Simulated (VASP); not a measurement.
A run of VASP 6.6.1 is set up as follows.

File INCAR:

```
SYSTEM = Ta2S
PREC = Accurate ; ENCUT = 520
EDIFF = 1E-6 ; ISMEAR = 0
SIGMA = 0.1 ; LREAL = .FALSE.
LASPH = .TRUE. ; NELM = 150
ALGO = Normal ; ISIF = 2
LWAVE = .FALSE. ; LCHARG = .TRUE.
ISPIN = 2 ; MAGMOM = 1 1 0
LORBIT = 11 ; LMAXMIX = 4
GGA = PE ; LELF = .TRUE.
LVHAR = .TRUE. ; NBANDS = 25
```

KPOINTS

```
regular mesh
0
G
  6 6 2
  0 0 0
```

The input POSCAR:

```
Ta2S
1.0
    2.7909838918      0.0000000000      0.0000000000
    0.0000000000      2.7909838918      0.0000000000
    0.0000000000      0.0000000000      7.5827123595
Ta S
2 1
Direct
    0.5000000000      0.5000000000      0.1864935440
    0.5000000000      0.5000000000      0.8135064560
    0.5000000000      0.5000000000      0.5000000000
```

Potentials or basis: VASP PAW PBE potentials, release 64 (Ta_pv, S).

Run with:

```console
$ cat potpaw_PBE.64/Ta_pv/POTCAR potpaw_PBE.64/S/POTCAR > POTCAR
$ mpirun -np 1 vasp_std > vasp.out
```

Problem. What does it give for the net moment?

Solution. 0.00 μB per cell.

Problem. Estimate the band gap on the k mesh.

Solution. Zero (filled and empty bands overlap).

Problem. Predict the pressure.

Solution. 0.1 GPa.

Problem. Estimate the largest force.

Solution. 0.160 eV/Å.

Stress tensor (GPa, compression positive):
```
-0.86  0.00  0.00
 0.00 -0.86  0.00
 0.00  0.00  2.03
```

Caveat: the k points lie up to 0.41 Å⁻¹ apart; spin-orbit coupling is left out, which moves the levels of the heavy elements.

Cost: the PBE single point behind this (3 atoms in its input) needed 31 s on one MPI rank of Intel Xeon 6975P-C (Granite Rapids). The host was shared, so the time is rough.
